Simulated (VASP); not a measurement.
# Y8SeN7 (a cell with a defect) in VASP: single point with PBE

Aim: the single point of Y8SeN7 (a cell with a defect) with PBE.

Program: VASP 6.6.1. These are calculated values, not measurements. Logs are shortened: lines on timing, memory, paths and dates and some standing lists are left out, and cuts for length are marked.

### 1 The cell of the first run

The cell holds a defect, 16 atoms: a = 6.868 Å, b = 6.868 Å, c = 6.868 Å, α = 60.00°, β = 60.00°, γ = 60.00°.

### 2 Single point, PBE

Input file INCAR:

```
  PREC = Accurate
  ENCUT = 520
  EDIFF = 1E-6
  ISMEAR = -1
  SIGMA = 0.05
  LREAL = False
  LASPH = True
  NELM = 120
  ALGO = Normal
  ISIF = 2
  LWAVE = False
  LCHARG = False
  GGA = PE
  NBANDS = 78
  NELECT = 128.0
  ISYM = 0
  GGA_COMPAT = False
```

Input file KPOINTS:

```
Automatic mesh
0
Gamma
  1 1 1
  0.25 0.25 0.25
```

Input file POSCAR:

```
Y8SeN7
1.0
    0.0000000000      4.8564480000      4.8564480000
    4.8564480000      0.0000000000      4.8564480000
    4.8564480000      4.8564480000      0.0000000000
Se N Y
1 7 8
Direct
    0.7379000000      0.2572320000      0.2476310000
    0.2575760000      0.7470700000      0.7402500000
    0.2315850000      0.7634750000      0.2581770000
    0.7330310000      0.2549520000      0.7567980000
    0.2434780000      0.2643420000      0.7525470000
    0.7325660000      0.7585630000      0.2435370000
    0.2712670000      0.2438680000      0.2312520000
    0.7609850000      0.7594570000      0.7469610000
    0.9775010000      0.0078890000      0.0020220000
    0.5022380000      0.4948350000      0.4901960000
    0.0084780000      0.9685300000      0.5162450000
    0.4935650000      0.4947650000      0.0184410000
    0.9984840000      0.5277510000      0.9887700000
    0.5327490000      0.9926220000      0.5037280000
    0.5138660000      0.9940650000      0.9974480000
    0.0041310000      0.4896010000      0.5209750000
```

Potentials or basis: VASP PAW PBE potentials, release 64 (Se, N, Y_sv).

On the command line:

```bash
$ cat potpaw_PBE.64/Se/POTCAR potpaw_PBE.64/N/POTCAR potpaw_PBE.64/Y_sv/POTCAR > POTCAR
$ mpirun -np 1 vasp_std > vasp.out
```

OUTCAR:

```text
PREC = Accurate
   ENCUT = 520
   EDIFF = 1E-6
   ISMEAR = -1
   LREAL = False
   LASPH = True
   NELM = 120
   ISIF = 2
   GGA = PE
   NELECT = 128.0
   ISYM = 0

 ion  position               nearest neighbor table
   1  0.738  0.257  0.248-  14 2.30  12 2.30  10 2.33   9 2.40  13 2.58  11 2.62
   2  0.258  0.747  0.740-  11 2.30  13 2.33  10 2.44  12 2.50  14 2.54   9 2.54
   3  0.232  0.763  0.258-  11 2.26  16 2.44  10 2.45  12 2.47   9 2.48  15 2.50
   4  0.733  0.255  0.757-  15 2.34   9 2.38  10 2.42  12 2.44  16 2.46  11 2.57
   5  0.243  0.264  0.753-  16 2.29  10 2.38  13 2.43  15 2.51  14 2.54   9 2.54
   6  0.733  0.759  0.244-  15 2.26  13 2.36   9 2.40  10 2.40  14 2.42  16 2.67
   7  0.271  0.244  0.231-  12 2.31  15 2.35  13 2.51  14 2.60  16 2.60  11 2.62
   8  0.761  0.759  0.747-  11 2.22  14 2.29  13 2.33  15 2.36  16 2.41  12 2.58
   9  0.978  0.008  0.002-   4 2.38   6 2.40   1 2.40   3 2.48   5 2.54   2 2.54  15 3.25  14 3.26
                            13 3.27  16 3.31  12 3.34  11 3.37  11 3.51  12 3.54  16 3.57  13 3.60
  10  0.502  0.495  0.490-   1 2.33   5 2.38   6 2.40   4 2.42   2 2.44   3 2.45  12 3.27  14 3.31
                            11 3.33  16 3.34  15 3.41  13 3.43  13 3.45  15 3.46  16 3.54  11 3.55
  11  0.008  0.969  0.516-   8 2.22   3 2.26   2 2.30   4 2.57   7 2.62   1 2.62  13 3.14  14 3.23
                            16 3.29  10 3.33  15 3.35   9 3.37   9 3.51  15 3.52  10 3.55  16 3.58
  12  0.494  0.495  0.018-   1 2.30   7 2.31   4 2.44   3 2.47   2 2.50   8 2.58  10 3.27   9 3.34
                            13 3.40  14 3.40  16 3.41  15 3.43  15 3.44  16 3.46  14 3.48  13 3.49
  13  0.998  0.528  0.989-   2 2.33   8 2.33   6 2.36   5 2.43   7 2.51   1 2.58  11 3.14  15 3.27
                             9 3.27  16 3.33  12 3.40  10 3.43  10 3.45  12 3.49  16 3.55   9 3.60
  14  0.533  0.993  0.504-   8 2.29   1 2.30   6 2.42   2 2.54   5 2.54   7 2.60  11 3.23   9 3.26
                            10 3.31  15 3.33  16 3.35  12 3.40  12 3.48  16 3.53  15 3.54  10 3.58
  15  0.514  0.994  0.997-   6 2.26   4 2.34   7 2.35   8 2.36   3 2.50   5 2.51   9 3.25  13 3.27
                            14 3.33  11 3.35  10 3.41  12 3.43  12 3.44  10 3.46  11 3.52  14 3.54
  16  0.004  0.490  0.521-   5 2.29   8 2.41   3 2.44   4 2.46   7 2.60   6 2.67  11 3.29   9 3.31
                            13 3.33  10 3.34  14 3.35  12 3.41  12 3.46  14 3.53  10 3.54  13 3.55

IMPORTANT INFORMATION: All symmetrisations will be switched off!
NOSYMM: (Re-)initialisation of all symmetry stuff for point group C_1.

----------------------------------------------------------------------------------------

                                     Primitive cell

  volume of cell :     229.0795

  direct lattice vectors                    reciprocal lattice vectors
     0.000000000  4.856448000  4.856448000    -0.102955905  0.102955905  0.102955905
     4.856448000  0.000000000  4.856448000     0.102955905 -0.102955905  0.102955905
     4.856448000  4.856448000  0.000000000     0.102955905  0.102955905 -0.102955905

  length of vectors
     6.868054627  6.868054627  6.868054627     0.178324859  0.178324859  0.178324859

  position of ions in fractional coordinates (direct lattice)
     0.737900000  0.257232000  0.247631000
     0.257576000  0.747070000  0.740250000
     0.231585000  0.763475000  0.258177000
     0.733031000  0.254952000  0.756798000
     0.243478000  0.264342000  0.752547000
     0.732566000  0.758563000  0.243537000
[... 8 lines left out ...]
     0.513866000  0.994065000  0.997448000
     0.004131000  0.489601000  0.520975000

  ion indices of the primitive-cell ions
   primitive index   ion index
                 1           1
                 2           2
                 3           3
                 4           4
                 5           5
                 6           6
[... 8 lines left out ...]
                15          15
                16          16

----------------------------------------------------------------------------------------

 KPOINTS: Automatic mesh

Automatic generation of k-mesh.
 Grid dimensions read from file:
 generate k-points for:    1    1    1

 Generating k-lattice:

  Cartesian coordinates                     Fractional coordinates (reciprocal lattice)
    -0.102955905  0.102955905  0.102955905     1.000000000  0.000000000  0.000000000
     0.102955905 -0.102955905  0.102955905     0.000000000  1.000000000  0.000000000
     0.102955905  0.102955905 -0.102955905     0.000000000  0.000000000  1.000000000

  Length of vectors
     0.178324859  0.178324859  0.178324859

  Shift w.r.t. Gamma in fractional coordinates (k-lattice)
     0.250000000  0.250000000  0.250000000

 Subroutine IBZKPT returns following result:
 ===========================================

 Found      4 irreducible k-points:

 Following reciprocal coordinates:
            Coordinates               Weight
  0.250000  0.250000  0.250000      2.000000
  0.250000  0.000000  0.000000      2.000000
  0.000000  0.000000 -0.250000      2.000000
  0.000000  0.250000  0.000000      2.000000
   k-points           NKPTS =      4   k-points in BZ     NKDIM =      4   number of bands    NBANDS=     78
   number of dos      NEDOS =    301   number of ions     NIONS =     16
   total plane-waves  NPLWV = 157464
   dimension x,y,z NGX =    54 NGY =   54 NGZ =   54
   dimension x,y,z NGXF=   108 NGYF=  108 NGZF=  108
   ions per type =               1   7   8
   NGX,Y,Z   is equivalent  to a cutoff of  13.07, 13.07, 13.07 a.u.
   NGXF,Y,Z  is equivalent  to a cutoff of  26.14, 26.14, 26.14 a.u.
 SYSTEM =  unknown system
   PREC   = accura    normal or accurate (medium, high low for compatibility)
   ISTART =      0    job   : 0-new  1-cont  2-samecut
   ICHARG =      2    charge: 1-file 2-atom 10-const
   ISPIN  =      1    spin polarized calculation?
   LNONCOLLINEAR =      F non collinear calculations
   LSORBIT =      F    spin-orbit coupling
   LASPH  =      T    aspherical Exc in radial PAW
   ENCUT  =  520.0 eV  38.22 Ry    6.18 a.u.  12.77 12.77 12.77*2*pi/ulx,y,z
   NELM   =    120;   NELMIN=  2; NELMDL= -5     # of ELM steps
   EDIFF  = 0.1E-05   stopping-criterion for ELM
   LREAL  =      F    real-space projection
   EDIFFG = 0.1E-04   stopping-criterion for IOM
   NSW    =      0    number of steps for IOM
   IBRION =     -1    ionic relax: 0-MD 1-quasi-New 2-CG
   NFREE  =      0    steps in history (QN), initial steepest desc. (CG)
   ISIF   =      2    stress and relaxation
   ISYM   =      0    0-nonsym 1-usesym 2-fastsym
   POTIM  = 0.5000    time-step for ionic-motion
   TEBEG  =    0.0;   TEEND  =   0.0 temperature during run
   PSTRESS=    0.0 pullay stress
   NELECT =     128.0000    total number of electrons
   NUPDOWN=      -1.0000    fix difference up-down
   EMIN   =  10.00;   EMAX   =-10.00  energy-range for DOS
   EFERMI =   0.00;   METHOD = LEGACY
   ISMEAR =    -1;   SIGMA  =   0.05  broadening in eV -4-tet -1-fermi 0-gaus
   EFERMI_NEDOS =   21; number of points for ismear=-14 and -15
   IALGO  =     38    algorithm
   IMIX   =      4    mixing-type and parameters
     AMIX     =   0.40;   BMIX     =  1.00
     AMIX_MAG =   1.60;   BMIX_MAG =  1.00
  volume/ion in A,a.u.               =      14.32        96.62
  Fermi-wavevector in a.u.,A,eV,Ry     =   1.348392  2.548091 24.737572  1.818160
  Thomas-Fermi vector in A             =   2.476064
   LORBIT       =      0    0 simple, 1 ext, 2 COOP (PROOUT), +10 PAW based schemes
   GGA     = PE    functional components
   LHFCALC =     F    Hartree Fock is set to
   AEXX    =    0.0000 exact exchange contribution
   IVDW    =     0    specifies the selected vdW correction
   LEPSILON=     F    determine dielectric tensor
   LRPA    =     F    only Hartree local field effects (RPA)
 non-spin polarized calculation
  energy-cutoff  :      520.00
  volume of cell :      229.08
 maximum number of plane-waves:      6150
 NGX is ok and might be reduce to    54

 number of electron     128.0000002 magnetization

 Free energy of the ion-electron system (eV)
  ---------------------------------------------------
  ext. energy  EPLUGINS =         0.00000000
  ---------------------------------------------------
  free energy    TOTEN  =      -136.56900940 eV

  energy without entropy =     -136.56889228  energy(sigma->0) =     -136.56895084

 E-fermi :   4.9867     XC(G=0): -11.4179

 val. band max:        4.5148471393   @ k =   0.2500   0.0000   0.0000
 cond. band min:       5.4755421246   @ k =   0.2500   0.2500   0.2500
 fundamental gap:      0.9606949853
 Fermi energy:         4.9866866239

 k-point     1 :       0.2500    0.2500    0.2500
  band No.  band energies     occupation
      1     -36.1305      2.00000
      2     -36.0520      2.00000
      3     -35.9173      2.00000
      4     -35.8644      2.00000
      5     -35.8232      2.00000
      6     -35.7683      2.00000
[... 68 lines left out ...]
     75       9.9474      0.00000
     76      10.0548      0.00000

 k-point     2 :       0.2500    0.0000    0.0000
  band No.  band energies     occupation
      1     -36.1264      2.00000
      2     -36.0573      2.00000
      3     -35.9179      2.00000
      4     -35.8697      2.00000
      5     -35.8134      2.00000
      6     -35.7709      2.00000
[... 68 lines left out ...]
     75       9.9727      0.00000
     76      10.0433      0.00000

 k-point     3 :       0.0000    0.0000   -0.2500
  band No.  band energies     occupation
      1     -36.1252      2.00000
      2     -36.0588      2.00000
      3     -35.9174      2.00000
      4     -35.8702      2.00000
      5     -35.8130      2.00000
      6     -35.7710      2.00000
[... 68 lines left out ...]
     75       9.9639      0.00000
     76      10.0149      0.00000

 k-point     4 :       0.0000    0.2500    0.0000
  band No.  band energies     occupation
      1     -36.1275      2.00000
      2     -36.0515      2.00000
      3     -35.9306      2.00000
      4     -35.8643      2.00000
      5     -35.8128      2.00000
      6     -35.7672      2.00000
[... 68 lines left out ...]
     75       9.9462      0.00000
     76       9.9597      0.00000
 [bands above 76 left out]

------------------------ aborting loop because EDIFF is reached ----------------------------------------

  FORCE on cell =-STRESS in cart. coord.  units (eV):
  Direction    XX          YY          ZZ          XY          YZ          ZX
  --------------------------------------------------------------------------------------
  -------------------------------------------------------------------------------------
  Total       29.6722870     27.7558376     27.0914611     -0.0850423     -2.5695601      0.6234388
  in kB      207.5273684    194.1237608    189.4771249     -0.5947838    -17.9714508      4.3603183
  external PRESSURE =     197.0427513 kB  Pullay stress =       0.0000000 kB

 VOLUME and BASIS-vectors are now :
 -----------------------------------------------------------------------------
  energy-cutoff  :      520.00
  volume of cell :      229.08
      direct lattice vectors                 reciprocal lattice vectors
     0.000000000  4.856448000  4.856448000    -0.102955905  0.102955905  0.102955905
     4.856448000  0.000000000  4.856448000     0.102955905 -0.102955905  0.102955905
     4.856448000  4.856448000  0.000000000     0.102955905  0.102955905 -0.102955905

 POSITION                                       TOTAL-FORCE (eV/Angst)
 -----------------------------------------------------------------------------------
      2.45184      4.78618      4.83281        -1.380260      3.761954      4.570524
      7.22309      4.84589      4.87901         0.863975     -0.170305     -0.003697
      4.96160      2.37850      4.83246        -0.749514     -0.305133     -0.310715
      4.91351      7.23528      4.79809        -0.030169      0.143485      0.829395
      4.93847      4.83714      2.46620        -0.710162     -0.639909     -0.509280
      4.86665      4.74039      7.24159        -0.040973      0.720607      0.392497
[... 8 lines left out ...]
      9.67168      7.33962      7.32319         1.864470     -1.139928     -0.915191
      4.90781      2.55015      2.39778        -1.259412     -0.567381     -0.397901
 -----------------------------------------------------------------------------------
    total drift:                                0.000031      0.000022     -0.000042

  FREE ENERGIE OF THE ION-ELECTRON SYSTEM (eV)
  ---------------------------------------------------
  free  energy   TOTEN  =      -136.5690094003 eV

  energy  without entropy=     -136.5688922828  energy(sigma->0) =     -136.56895084
```

It took 4.7 min on 1 thread of Intel Xeon (Emerald Rapids), shared host; peak memory 0.43 GiB.

Results:

```yaml
Free_energy: -136.5690 eV
Largest_force: 9.843 eV/Å
```

Forces in eV/Å, atoms in the order of the input:
```
Se  -1.380  3.762  4.571
N    0.864 -0.170 -0.004
N   -0.750 -0.305 -0.311
N   -0.030  0.143  0.829
N   -0.710 -0.640 -0.509
N   -0.041  0.721  0.392
N    1.314 -0.256  0.428
N   -0.549 -0.327 -0.535
Y   -6.188  1.599  1.270
Y    8.149  1.511  0.550
Y    0.297  2.556  2.917
Y   -0.550 -8.608 -0.660
Y   -0.970  2.637  2.175
Y   -0.061 -0.915 -9.800
Y    1.864 -1.140 -0.915
Y   -1.259 -0.567 -0.398
```

Caveat: the k points lie up to 0.56 Å⁻¹ apart; the cell carries a net charge on a neutralising background, which shifts energy and pressure; the cell is charged against a uniform background, so pressure and absolute levels hang on convention.
